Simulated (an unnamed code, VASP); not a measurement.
**Nb in VASP and in the unnamed code**

```
CELL_PARAMETERS angstrom
0.00000 2.03040 2.19960
2.03040 0.00000 2.19960
2.03040 2.03040 0.00000
ATOMIC_POSITIONS crystal
Nb 0.00000 0.00000 0.00000
```

Change from the starting cell: strain -0.040 along x and y, +0.040 along z, atoms carried along.

Alike in both runs: task single point; functional PBEsol; k mesh 20 × 20 × 20; occupations gaussian, width 0.15 eV; no spin polarisation.

|  | VASP | unnamed code |
| --- | --- | --- |
| version | VASP 6.6.1 | unnamed code |
| potentials or method | VASP PAW PBE potentials, release 64 (Nb_sv) | scalar-relativistic, plane waves, PAW |
| plane-wave cutoff (eV) | 520 | 420 |
| valence electrons in the cell | 13 | 13 |

The unnamed code gave:

```
gap on the k mesh at the Fermi level (eV)                     : none
pressure (GPa)                                                : -1.0
traceless stress, the component that is largest in VASP (GPa) : 10.23
```

Task: Estimate VASP's values.

Result: gap on the k mesh at the Fermi level (eV): none; pressure (GPa): -1.3; traceless stress, the component that is largest in VASP (GPa): 10.17.

VASP's potentials were made for PBE, not for PBEsol. A gap of «none» marks a metal or a gap that the smearing closes. With one functional, cell and mesh, what is left measures potentials, basis and numerics.

Time and hardware:

- unnamed code: 5.5 s of wall time on 1 thread (processor not recorded), started by `dft run input.yaml --threads 1 --pin off --max-ram 1228MiB --backend cpu --events-out ev --progress --plain --runs-dir out`.

Each run was timed once on a host shared with other jobs, which can slow it. A time includes anything else that the run computed. The unnamed code was a development build.
